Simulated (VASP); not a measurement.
# Mg12ClF23 (a cell with a defect) in VASP: further runs

Runs on Mg12ClF23 (a cell with a defect). Level: PBE. Tasks: single point.

Everything below comes from runs of VASP 6.6.1. Logs are shortened: lines on timing, memory, paths and dates and some standing lists are left out, and cuts for length are marked.

**1. The cell of the first run**

The cell holds a defect, 36 atoms: a = 6.632 Å, b = 6.632 Å, c = 9.277 Å, α = 90.00°, β = 90.00°, γ = 88.89°.

**2. Single point, PBE**

INCAR reads:

```
PREC     = Accurate       # precision mode
ENCUT    = 520            # plane-wave cutoff, eV
EDIFF    = 1E-6           # SCF threshold, eV
ISMEAR   = -1             # smearing method
SIGMA    = 0.01           # smearing width, eV
LREAL    = Auto         
LASPH    = True           # aspherical terms in the spheres
NELM     = 100            # most SCF steps
ALGO     = Normal         # electronic algorithm
ISIF     = 2              # what is computed and relaxed
LWAVE    = False          # write WAVECAR
LCHARG   = False          # write CHGCAR
GGA      = PE             # functional
NBANDS   = 120            # bands
LUSENCCL = False
```

KPOINTS reads:

```
regular mesh
0
Gamma
  3 3 2
```

POSCAR reads:

```
Mg12ClF23
1.0
    4.6439750000      4.7349530000      0.0000000000
   -4.6439750000      4.7349530000      0.0000000000
    0.0000000000      0.0000000000      9.2769900000
Mg Cl F
12 1 23
Direct
    0.5094830468      0.0417269868      0.1666666667
    0.5008497688     -0.0064280146      0.5012978101
    0.5008497688     -0.0064280146      0.8320355233
    0.0016287210      0.4996240719      0.1666666667
   -0.0004375724      0.4956708349      0.5015882568
   -0.0004375724      0.4956708349      0.8317450765
    0.0031588803      0.0044225726     -0.0010998404
    0.0031588803      0.0044225726      0.3344331738
    0.0002921025     -0.0079999828      0.6666666667
    0.5020915911      0.4783920666     -0.0155654986
    0.5020915911      0.4783920666      0.3488988319
    0.5003375558      0.5020569826      0.6666666667
    0.4505596952      0.7132842903      0.1666666667
    0.4934562328      0.6920936702      0.5013078928
    0.4934562328      0.6920936702      0.8320254406
    0.9918249099      0.1968421886      0.1666666667
    0.9906223056      0.1932886512      0.5057754259
    0.9906223056      0.1932886512      0.8275579074
    0.5191378621      0.3192273212      0.1666666667
    0.5114050798      0.2956629644      0.5116045306
    0.5114050798      0.2956629644      0.8217288027
   -0.0007884094      0.8044499167      0.1666666667
    0.0097042125      0.8004104326      0.4961257398
    0.0097042125      0.8004104326      0.8372075935
    0.3045497689      0.0374063083     -0.0050715449
    0.3045497689      0.0374063083      0.3384048782
    0.3035568261     -0.0044376922      0.6666666667
    0.8039640040      0.4997480956     -0.0030814399
    0.8039640040      0.4997480956      0.3364147732
    0.8036283034      0.5104750112      0.6666666667
    0.6990029749      1.0107514365     -0.0032596253
    0.6990029749      1.0107514365      0.3365929587
    0.6977559788      0.9795882710      0.6666666667
    0.1942575667      0.4737231457     -0.0061770887
    0.1942575667      0.4737231457      0.3395104220
    0.1973337820      0.4948783070      0.6666666667
```

Potentials or basis: VASP PAW PBE potentials, release 64 (Mg, Cl, F).

Launch:

```bash
$ cat potpaw_PBE.64/Mg/POTCAR potpaw_PBE.64/Cl/POTCAR potpaw_PBE.64/F/POTCAR > POTCAR
$ mpirun -np 1 vasp_std > vasp.out
```

OUTCAR:

```text
PREC = Accurate
   ENCUT = 520
   EDIFF = 1E-6
   ISMEAR = -1
   LREAL = Auto
   LASPH = True
   NELM = 100
   ISIF = 2
   GGA = PE

 ion  position               nearest neighbor table
   1  0.509  0.042  0.167-  19 1.84  31 2.02  32 2.02  26 2.09  25 2.09  13 2.22   2 3.12   3 3.12
                            11 3.35  10 3.35   8 3.63   7 3.63
   2  0.501  0.994  0.501-  14 2.00  20 2.01  26 2.01  33 2.02  27 2.02  32 2.02   3 3.07   1 3.12
                            11 3.51  12 3.60   8 3.65   9 3.65   9 3.66
   3  0.501  0.994  0.832-  15 2.00  21 2.01  25 2.01  33 2.02  27 2.02  31 2.02   2 3.07   1 3.12
                            10 3.51  12 3.60   7 3.65   9 3.65   9 3.66
   4  0.002  0.500  0.167-  16 2.01  22 2.02  29 2.05  28 2.05  35 2.06  34 2.06   5 3.11   6 3.11
                             8 3.63   7 3.63
   5  1.000  0.496  0.502-  35 1.99  29 2.01  17 2.01  30 2.01  36 2.02  23 2.02   6 3.06   4 3.11
                            11 3.59   8 3.61  11 3.62   9 3.63  12 3.65
   6  1.000  0.496  0.832-  34 1.99  28 2.01  18 2.01  30 2.01  36 2.02  24 2.02   5 3.06   4 3.11
                            10 3.59   7 3.61  10 3.62   9 3.63  12 3.65
   7  0.003  0.004  0.999-  16 2.01  25 2.02  31 2.02  24 2.02  18 2.02  22 2.05   9 3.08   8 3.11
                             6 3.61   1 3.63   4 3.63   3 3.65
   8  0.003  0.004  0.334-  16 2.01  26 2.02  32 2.02  23 2.02  17 2.02  22 2.05   9 3.08   7 3.11
                             5 3.61   1 3.63   4 3.63   2 3.65
   9  0.000  0.992  0.667-  18 2.00  17 2.00  33 2.01  27 2.01  24 2.03  23 2.03   7 3.08   8 3.08
                             6 3.63   5 3.63   3 3.65   2 3.65   3 3.66   2 3.66
  10  0.502  0.478  0.984-  21 1.94  19 2.00  15 2.00  28 2.01  34 2.04  13 2.32  12 2.95   1 3.35
                            11 3.38   3 3.51   6 3.59   6 3.62
  11  0.502  0.478  0.349-  20 1.94  19 2.00  14 2.00  29 2.01  35 2.04  13 2.32  12 2.95   1 3.35
                            10 3.38   2 3.51   5 3.59   5 3.62
  12  0.500  0.502  0.667-  15 1.99  14 1.99  21 1.99  20 1.99  36 2.01  30 2.01  10 2.95  11 2.95
                             3 3.60   2 3.60   6 3.65   5 3.65
  13  0.451  0.713  0.167-   1 2.22  11 2.32  10 2.32
  14  0.493  0.692  0.501-  12 1.99   2 2.00  11 2.00
  15  0.493  0.692  0.832-  12 1.99   3 2.00  10 2.00
  16  0.992  0.197  0.167-   4 2.01   8 2.01   7 2.01
  17  0.991  0.193  0.506-   9 2.00   5 2.01   8 2.02
  18  0.991  0.193  0.828-   9 2.00   6 2.01   7 2.02
[... 16 lines left out ...]
  35  0.194  0.474  0.340-   5 1.99  11 2.04   4 2.06
  36  0.197  0.495  0.667-  12 2.01   6 2.02   5 2.02

  LATTYP: Found a base centered orthorhombic cell.
 ALAT       =     9.2879500000
 B/A-ratio  =     1.0195905447
 C/A-ratio  =     0.9988199764

  Lattice vectors:

 A1 = (   4.6439750000,  -4.7349530000,   0.0000000000)
 A2 = (   4.6439750000,   4.7349530000,   0.0000000000)
 A3 = (   0.0000000000,   0.0000000000,   9.2769900000)

Analysis of symmetry for initial positions (statically):
=====================================================================
 Subroutine PRICEL returns:
 Original cell was already a primitive cell.

 Routine SETGRP: Setting up the symmetry group for a
 base centered orthorhombic supercell.

 Subroutine GETGRP returns: Found  2 space group operations
 (whereof  1 operations were pure point group operations)
 out of a pool of  8 trial point group operations.

The static configuration has the point symmetry C_1 .
 The point group associated with its full space group is C_1h.

Analysis of symmetry for dynamics (positions and initial velocities):
=====================================================================
 Subroutine PRICEL returns:
 Original cell was already a primitive cell.

 Routine SETGRP: Setting up the symmetry group for a
 base centered orthorhombic supercell.

 Subroutine GETGRP returns: Found  2 space group operations
 (whereof  1 operations were pure point group operations)
 out of a pool of  8 trial point group operations.

The dynamic configuration has the point symmetry C_1 .
 The point group associated with its full space group is C_1h.

 Subroutine INISYM returns: Found  2 space group operations
 (whereof  1 operations are pure point group operations),
 and found     1 'primitive' translations

----------------------------------------------------------------------------------------

                                     Primitive cell

  volume of cell :     407.9835

  direct lattice vectors                    reciprocal lattice vectors
     4.643975000  4.734953000  0.000000000     0.107666385  0.105597669 -0.000000000
[... 92 lines left out ...]

  Cartesian coordinates                     Fractional coordinates (reciprocal lattice)
     0.035888795  0.035199223 -0.000000000     0.333333333  0.000000000  0.000000000
    -0.035888795  0.035199223  0.000000000     0.000000000  0.333333333  0.000000000
     0.000000000 -0.000000000  0.053896792     0.000000000  0.000000000  0.500000000

  Length of vectors
     0.050269184  0.050269184  0.053896792

  Shift w.r.t. Gamma in fractional coordinates (k-lattice)
     0.000000000  0.000000000  0.000000000

 Subroutine IBZKPT returns following result:
 ===========================================

 Found     10 irreducible k-points:

 Following reciprocal coordinates:
            Coordinates               Weight
  0.000000  0.000000  0.000000      1.000000
  0.333333  0.000000  0.000000      2.000000
  0.000000 -0.333333  0.000000      2.000000
  0.333333  0.333333  0.000000      2.000000
 -0.333333  0.333333  0.000000      2.000000
  0.000000  0.000000  0.500000      1.000000
  0.333333  0.000000  0.500000      2.000000
  0.000000 -0.333333  0.500000      2.000000
  0.333333  0.333333  0.500000      2.000000
 -0.333333  0.333333  0.500000      2.000000
   k-points           NKPTS =     10   k-points in BZ     NKDIM =     10   number of bands    NBANDS=    120
   number of dos      NEDOS =    301   number of ions     NIONS =     36
   total plane-waves  NPLWV = 175000
   dimension x,y,z NGX =    50 NGY =   50 NGZ =   70
   dimension x,y,z NGXF=   100 NGYF=  100 NGZF=  140
   ions per type =              12   1  23
   NGX,Y,Z   is equivalent  to a cutoff of  12.53, 12.53, 12.54 a.u.
   NGXF,Y,Z  is equivalent  to a cutoff of  25.07, 25.07, 25.09 a.u.
 SYSTEM =  unknown system
   PREC   = accura    normal or accurate (medium, high low for compatibility)
   ISTART =      0    job   : 0-new  1-cont  2-samecut
   ICHARG =      2    charge: 1-file 2-atom 10-const
   ISPIN  =      1    spin polarized calculation?
   LNONCOLLINEAR =      F non collinear calculations
   LSORBIT =      F    spin-orbit coupling
   LASPH  =      T    aspherical Exc in radial PAW
   ENCUT  =  520.0 eV  38.22 Ry    6.18 a.u.  12.33 12.33 17.25*2*pi/ulx,y,z
   NELM   =    100;   NELMIN=  2; NELMDL= -5     # of ELM steps
   EDIFF  = 0.1E-05   stopping-criterion for ELM
   LREAL  =      T    real-space projection
   EDIFFG = 0.1E-04   stopping-criterion for IOM
   NSW    =      0    number of steps for IOM
   IBRION =     -1    ionic relax: 0-MD 1-quasi-New 2-CG
   NFREE  =      0    steps in history (QN), initial steepest desc. (CG)
   ISIF   =      2    stress and relaxation
   ISYM   =      2    0-nonsym 1-usesym 2-fastsym
   POTIM  = 0.5000    time-step for ionic-motion
   TEBEG  =    0.0;   TEEND  =   0.0 temperature during run
   PSTRESS=    0.0 pullay stress
   NELECT =     192.0000    total number of electrons
   NUPDOWN=      -1.0000    fix difference up-down
   EMIN   =  10.00;   EMAX   =-10.00  energy-range for DOS
   EFERMI =   0.00;   METHOD = LEGACY
   ISMEAR =    -1;   SIGMA  =   0.01  broadening in eV -4-tet -1-fermi 0-gaus
   EFERMI_NEDOS =   21; number of points for ismear=-14 and -15
   IALGO  =     38    algorithm
   IMIX   =      4    mixing-type and parameters
     AMIX     =   0.40;   BMIX     =  1.00
     AMIX_MAG =   1.60;   BMIX_MAG =  1.00
  volume/ion in A,a.u.               =      11.33        76.48
  Fermi-wavevector in a.u.,A,eV,Ry     =   1.273389  2.406356 22.062106  1.621519
  Thomas-Fermi vector in A             =   2.406215
   LORBIT       =      0    0 simple, 1 ext, 2 COOP (PROOUT), +10 PAW based schemes
   GGA     = PE    functional components
   LHFCALC =     F    Hartree Fock is set to
   AEXX    =    0.0000 exact exchange contribution
   IVDW    =     0    specifies the selected vdW correction
   LEPSILON=     F    determine dielectric tensor
   LRPA    =     F    only Hartree local field effects (RPA)
 non-spin polarized calculation
  energy-cutoff  :      520.00
  volume of cell :      407.98
 maximum number of plane-waves:     11018
 NGX is ok and might be reduce to    50
   NGX = 25   NGY = 25   NGZ = 35

 number of electron     192.0000015 magnetization

 Free energy of the ion-electron system (eV)
  ---------------------------------------------------
  ext. energy  EPLUGINS =         0.00000000
  ---------------------------------------------------
  free energy    TOTEN  =      -185.36247407 eV

  energy without entropy =     -185.36247407  energy(sigma->0) =     -185.36247407

 E-fermi :   0.2363     XC(G=0):  -9.6535

 val. band max:       -0.0873293016   @ k =   0.0000  -0.3333   0.5000
 cond. band min:       5.8078593235   @ k =   0.0000   0.0000   0.0000
 fundamental gap:      5.8951886251
 Fermi energy:         0.2362587975

 k-point     1 :       0.0000    0.0000    0.0000
  band No.  band energies     occupation
      1     -21.9317      2.00000
      2     -21.7505      2.00000
      3     -21.5680      2.00000
      4     -21.4499      2.00000
      5     -21.3484      2.00000
      6     -21.2834      2.00000
[... 1099 lines left out ...]
    107      10.8734      0.00000
    108      11.0614      0.00000
 [bands above 108 left out]

------------------------ aborting loop because EDIFF is reached ----------------------------------------

  FORCE on cell =-STRESS in cart. coord.  units (eV):
  Direction    XX          YY          ZZ          XY          YZ          ZX
  --------------------------------------------------------------------------------------
  -------------------------------------------------------------------------------------
  Total        7.8821048      7.0649237      7.1087482     -6.3321198      0.0000000      0.0000000
  in kB       30.9535282     27.7444058     27.9165075    -24.8666383      0.0000000      0.0000000
  external PRESSURE =      28.8714805 kB  Pullay stress =       0.0000000 kB

 VOLUME and BASIS-vectors are now :
 -----------------------------------------------------------------------------
  energy-cutoff  :      520.00
  volume of cell :      407.98
      direct lattice vectors                 reciprocal lattice vectors
     4.643975000  4.734953000  0.000000000     0.107666385  0.105597669 -0.000000000
    -4.643975000  4.734953000  0.000000000    -0.107666385  0.105597669  0.000000000
     0.000000000  0.000000000  9.276990000     0.000000000 -0.000000000  0.107793584

 POSITION                                       TOTAL-FORCE (eV/Angst)
 -----------------------------------------------------------------------------------
      2.17225      2.60995      1.54617         0.008582     -0.005840      0.000000
     -2.28819      7.07602      4.65053        -0.004098      0.005514      0.001869
     -2.28819      7.07602      7.71879        -0.004098      0.005514     -0.001869
     -2.31268      2.37341      1.54617        -0.000422     -0.007724      0.000000
      2.34006      7.07986      4.65323        -0.000908     -0.002272     -0.000418
      2.34006      7.07986      7.71609        -0.000908     -0.002272      0.000418
[... 28 lines left out ...]
     -1.29783      3.16286      3.14963        -0.006410      0.003733     -0.001768
     -1.38179      3.27759      6.18466        -0.003916     -0.000727      0.000000
 -----------------------------------------------------------------------------------
    total drift:                                0.003711      0.003094     -0.000126

  FREE ENERGIE OF THE ION-ELECTRON SYSTEM (eV)
  ---------------------------------------------------
  free  energy   TOTEN  =      -185.3624740749 eV

  energy  without entropy=     -185.3624740749  energy(sigma->0) =     -185.36247407
```

Wall time 4.2 min (1 × NVIDIA H100 80GB with 1 thread of AMD EPYC 7R13 (Zen 3), shared host); peak memory 1.6 GiB.

Results:

* Free energy: -185.3625 eV
* Pressure: 2.9 GPa
* Largest force: 0.017 eV/Å
* Band gap on the k mesh: 5.90 eV

Forces on the atoms (eV/Å):
```
Mg   0.009 -0.006  0.000
Mg  -0.004  0.006  0.002
Mg  -0.004  0.006 -0.002
Mg   0.000 -0.008  0.000
Mg  -0.001 -0.002  0.000
Mg  -0.001 -0.002  0.000
Mg  -0.007  0.004  0.000
Mg  -0.007  0.004  0.000
Mg  -0.003  0.001  0.000
Mg  -0.002  0.001  0.013
Mg  -0.002  0.001 -0.013
Mg   0.005 -0.005  0.000
Cl  -0.009  0.014  0.000
F    0.000  0.004  0.002
F    0.000  0.004 -0.002
F    0.009 -0.003  0.000
F    0.004  0.003 -0.003
F    0.004  0.003  0.003
F   -0.008  0.000  0.000
F    0.002 -0.003 -0.004
F    0.002 -0.003  0.004
F    0.003  0.006  0.000
F   -0.004 -0.003  0.002
F   -0.004 -0.003 -0.002
F    0.014 -0.009  0.002
F    0.014 -0.009 -0.002
F    0.002  0.000  0.000
F    0.004  0.001 -0.001
F    0.004  0.001  0.001
F    0.004  0.000  0.000
F   -0.002 -0.001 -0.002
F   -0.002 -0.001  0.002
F   -0.003 -0.002  0.000
F   -0.006  0.004  0.002
F   -0.006  0.004 -0.002
F   -0.004 -0.001  0.000
```

**3. Single point, PBE**

INCAR reads:

```
  ALGO = Normal
  EDIFF = 1E-6
  ENCUT = 520
  GGA = PE
  ISIF = 2
  ISMEAR = -1
  LASPH = True
  LCHARG = False
  LREAL = Auto
  LUSENCCL = False
  LWAVE = False
  NBANDS = 120
  NELM = 100
  PREC = Accurate
  SIGMA = 0.01
```

KPOINTS reads:

```
k-points
0
Gamma
  3 3 2
```

POSCAR reads:

```
Mg12ClF23
1.0
    4.6439750000      4.7349530000      0.0000000000
   -4.6439750000      4.7349530000      0.0000000000
    0.0000000000      0.0000000000      9.2769900000
Mg Cl F
12 1 23
Direct
    0.5000000000      0.0000000000      0.1666666667
    0.5000000000      0.0000000000      0.5000000000
    0.5000000000      0.0000000000      0.8333333333
    0.0000000000      0.5000000000      0.1666666667
    0.0000000000      0.5000000000      0.5000000000
    0.0000000000      0.5000000000      0.8333333333
    0.0000000000      0.0000000000      0.0000000000
    0.0000000000      0.0000000000      0.3333333333
    0.0000000000      0.0000000000      0.6666666667
    0.5000000000      0.5000000000      0.0000000000
    0.5000000000      0.5000000000      0.3333333333
    0.5000000000      0.5000000000      0.6666666667
    0.4828240000      0.6969920000      0.1666666667
    0.4828240000      0.6969920000      0.5000000000
    0.4828240000      0.6969920000      0.8333333333
    0.9828240000      0.1969920000      0.1666666667
    0.9828240000      0.1969920000      0.5000000000
    0.9828240000      0.1969920000      0.8333333333
    0.5171760000      0.3030080000      0.1666666667
    0.5171760000      0.3030080000      0.5000000000
    0.5171760000      0.3030080000      0.8333333333
    0.0171760000      0.8030080000      0.1666666667
    0.0171760000      0.8030080000      0.5000000000
    0.0171760000      0.8030080000      0.8333333333
    0.3030080000      0.0171760000      0.0000000000
    0.3030080000      0.0171760000      0.3333333333
    0.3030080000      0.0171760000      0.6666666667
    0.8030080000      0.5171760000      0.0000000000
    0.8030080000      0.5171760000      0.3333333333
    0.8030080000      0.5171760000      0.6666666667
    0.6969920000      0.9828240000      0.0000000000
    0.6969920000      0.9828240000      0.3333333333
    0.6969920000      0.9828240000      0.6666666667
    0.1969920000      0.4828240000      0.0000000000
    0.1969920000      0.4828240000      0.3333333333
    0.1969920000      0.4828240000      0.6666666667
```

Potentials or basis: VASP PAW PBE potentials, release 64 (Mg, Cl, F).

Launch:

```bash
$ cat potpaw_PBE.64/Mg/POTCAR potpaw_PBE.64/Cl/POTCAR potpaw_PBE.64/F/POTCAR > POTCAR
$ mpirun -np 1 vasp_std > vasp.out
```

Wall time 3.9 min (1 × NVIDIA H100 80GB with 1 thread of AMD EPYC 7R13 (Zen 3), shared host); peak memory 1.6 GiB.

Results (log left out):

```
Free energy            : -183.5803 eV
Pressure               : 4.3 GPa
Largest force          : 5.153 eV/Å
Band gap on the k mesh : 6.56 eV
```

Forces in eV/Å, atoms in the order of the input:
```
Mg  -3.377  3.892  0.000
Mg  -0.010  0.018  0.030
Mg  -0.010  0.018 -0.030
Mg   0.024 -0.067  0.000
Mg   0.006 -0.012  0.004
Mg   0.006 -0.012 -0.004
Mg  -0.037  0.016 -0.032
Mg  -0.037  0.016  0.032
Mg  -0.007  0.005  0.000
Mg   2.415 -2.048 -3.627
Mg   2.415 -2.048  3.627
Mg   0.002 -0.001  0.000
Cl  -1.671  0.491  0.000
F    0.066  0.035  0.109
F    0.066  0.035 -0.109
F    0.091  0.020  0.000
F    0.083  0.021  0.004
F    0.083  0.021 -0.004
F    0.373 -0.425  0.000
F   -0.071 -0.034  0.014
F   -0.071 -0.034 -0.014
F   -0.119 -0.053  0.000
F   -0.077 -0.023 -0.007
F   -0.077 -0.023  0.007
F   -0.109  0.015 -0.132
F   -0.109  0.015  0.132
F    0.080 -0.028  0.000
F    0.300  0.053 -0.135
F    0.300  0.053  0.135
F    0.081 -0.021  0.000
F   -0.100  0.239 -0.151
F   -0.100  0.239  0.151
F   -0.077  0.025  0.000
F   -0.125 -0.211 -0.138
F   -0.125 -0.211  0.138
F   -0.083  0.024  0.000
```

Stress tensor (GPa, compression positive):
```
 4.23 -3.84  0.00
-3.84  4.20  0.00
 0.00  0.00  4.52
```

Levels at points of the mesh, in eV from the valence-band top:
| k point | band 92 | band 93 | band 94 | band 95 | band 96 | band 97 | band 98 | band 99 | band 100 | band 101 |
| --- | --- | --- | --- | --- | --- | --- | --- | --- | --- | --- |
| (0.00, 0.00, 0.00) | -0.74 | -0.68 | -0.53 | -0.48 | 0.00 | 6.56 | 9.10 | 9.13 | 10.24 | 10.44 |
| (0.00, 0.00, 0.50) | -0.71 | -0.66 | -0.55 | -0.50 | -0.01 | 7.25 | 7.46 | 10.42 | 10.57 | 10.63 |
